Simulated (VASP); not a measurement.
Runs of VASP 6.6.1 on HfPbO3. It takes space group Pm-3m (No. 221, cubic). The conventional cell has a = 4.132 Å, b = 4.132 Å, c = 4.132 Å, α = 90.00°, β = 90.00°, γ = 90.00°. Within 3.8 Å of Pb (site symmetry m-3m) lie 12 O at 2.92 Å and 8 Hf at 3.58 Å. Hf (site symmetry m-3m) has 6 O at 2.07 Å within 2.7 Å. Within 2.7 Å of O (site symmetry 4/mmm) lie 2 Hf at 2.07 Å. 

```tsv
level	k mesh	cutoff (eV)	smearing	gap on the mesh (eV)	pressure (GPa)
PBEsol	5 × 5 × 5	600	gaussian 0.01 eV	(a)	-3.3
PBEsol	4 × 4 × 4	600	gaussian 0.5 eV	2.36	-3.2
PBEsol	4 × 4 × 4	600	methfessel-paxton 0.309 eV	2.36	-3.2
r2SCAN	4 × 4 × 4	660	gaussian 0.01 eV	2.93	-1.9
```

Alike in all rows: task single point; potentials or basis VASP PAW PBE potentials, release 64 (Pb_d, Hf_pv, O); no spin polarisation; cell as given.

Q: Fill in the values left out.

A: (a) 2.91.

Caveats: the PAW data sets were made with another functional, which shifts forces and pressure a little; spin-orbit coupling is left out, which moves the levels of the heavy elements; the cell stands under tension (at least some runs); an odd mesh through Γ misses points on the zone boundary, where band edges can lie (at least some runs); so wide a smearing shifts energies and pressures (at least some runs).

A k mesh can miss the band edges, and the runs leave out spin-orbit coupling on Hf, Pb.

Wall-clock times with 5 atoms in the input: PBEsol single point (2 runs), 9.6 to 9.7 s each; r2SCAN single point, 1.9 min. They ran on one MPI rank of Intel Xeon 8481C. Launch command: `mpirun -np 1 vasp_std > vasp.out`. Each time covers all that its run computed. The hosts were shared with other jobs, which can slow a run.
